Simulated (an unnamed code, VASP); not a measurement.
SnO2 in VASP and in the unnamed code

```
Sn O
1.0
    -3.18517   -3.40073    3.44969
    -3.24232    3.47285   -3.43179
     3.26119   -3.46461   -3.44145
Sn O
4 8
Direct
  0.76426 0.26538 0.00803
  0.25788 0.75309 0.00594
  0.00142 0.99508 0.50121
  0.50936 0.49256 0.47750
  0.99105 0.30546 0.80407
  0.56016 0.74627 0.30404
  0.49174 0.80442 0.81391
  0.93504 0.74841 0.68706
  0.05942 0.26954 0.30980
  0.44655 0.25249 0.69870
  0.48853 0.17718 0.19081
  0.99459 0.69013 0.19893
```

Change from the starting cell: cell x1, atoms moved at random (sigma 0.05 Å) and cell strained at random (1.5 %), then relaxed without symmetry.

Alike in both runs: task relaxation of cell and atoms; functional PBE; k mesh 4 × 4 × 4; occupations gaussian, width 0.1 eV; no spin polarisation.

```csv
,VASP,unnamed code
version,VASP 6.6.1,unnamed code
potentials or method,"VASP PAW PBE potentials, release 64 (Sn_d, O)","scalar-relativistic, plane waves, PAW"
plane-wave cutoff (eV),600,420
valence electrons in the cell,104,104
```

```csv
,VASP,unnamed code,unnamed code less VASP
"gap on the k mesh at the Fermi level, each at its own relaxed structure (eV)",0.64,0.68,+0.038
relaxed volume (Å³/atom),12.60,12.58,-0.023
relaxed length of the cell vector where the two differ most in proportion (Å),5.818,5.812,-0.0059
```

Time and hardware:

- unnamed code: 172 s of wall time on 1 thread of an Arm Neoverse V2, started by `dft run input.yaml --threads 1 --pin off --max-ram 2560MiB --backend cpu --events-out ev --progress --plain --runs-dir out`.

Each run was timed once on a shared host, so it is rough. The unnamed code's time covers its whole relaxation, of 5 steps. The unnamed code was a development build.
